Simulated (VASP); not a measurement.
**P: single point with PBE**

The system is P.

```
P
1.0
     2.36881    0.00000    0.00000
     0.00000    2.36881    0.00000
     0.00000    0.00000    2.36881
P
1
Direct
  0.00000 0.00000 0.00000
```

This isn't the form of P at room conditions, which is orthorhombic.

| Quantity | Value |
| --- | --- |
| Program | VASP 6.6.1 |
| Task | single point |
| Functional | PBE |
| Potentials or basis | VASP PAW PBE potentials, release 64 (P) |
| Cutoff | 520 eV |
| k mesh | 22 × 22 × 22 |
| Occupations | gaussian, width 0.1 eV |
| Spin | no spin polarisation |
| Dipole correction | no |
| Further INCAR settings | ALGO = Normal; EDIFF = 1e-06; NBANDS = 8 |

* Pressure: 13.0 GPa
* Band gap on the k mesh: zero (an odd number of electrons rules out a gap without spin polarisation)

Levels at points of the mesh, in eV from the Fermi level:
| k point | band 1 | band 2 | band 3 | band 4 | band 5 | band 6 | band 7 | band 8 |
| --- | --- | --- | --- | --- | --- | --- | --- | --- |
| (0.00, 0.00, 0.00) | -17.47 | 5.53 | 5.53 | 5.53 | 6.66 | 6.66 | 15.40 | 25.67 |
| (0.50, 0.00, 0.00) | -12.67 | -9.49 | 8.76 | 8.76 | 9.43 | 14.74 | 14.74 | 17.50 |
| (0.50, 0.50, 0.00) | -7.39 | -5.74 | -5.74 | 0.40 | 11.78 | 17.49 | 17.49 | 18.29 |
| (0.50, 0.50, 0.50) | -2.29 | -2.29 | -2.29 | -0.55 | 4.36 | 4.36 | 4.36 | 10.96 |

Wall time 9.8 s on 1 thread of AMD EPYC 9R45 96-Core Processor (Zen 5) (shared host), peak memory 0.11 GiB.

Caveat: the cell stands under pressure; an odd number of electrons without spin polarisation forces a metal; a magnetic or distorted state may lie lower.
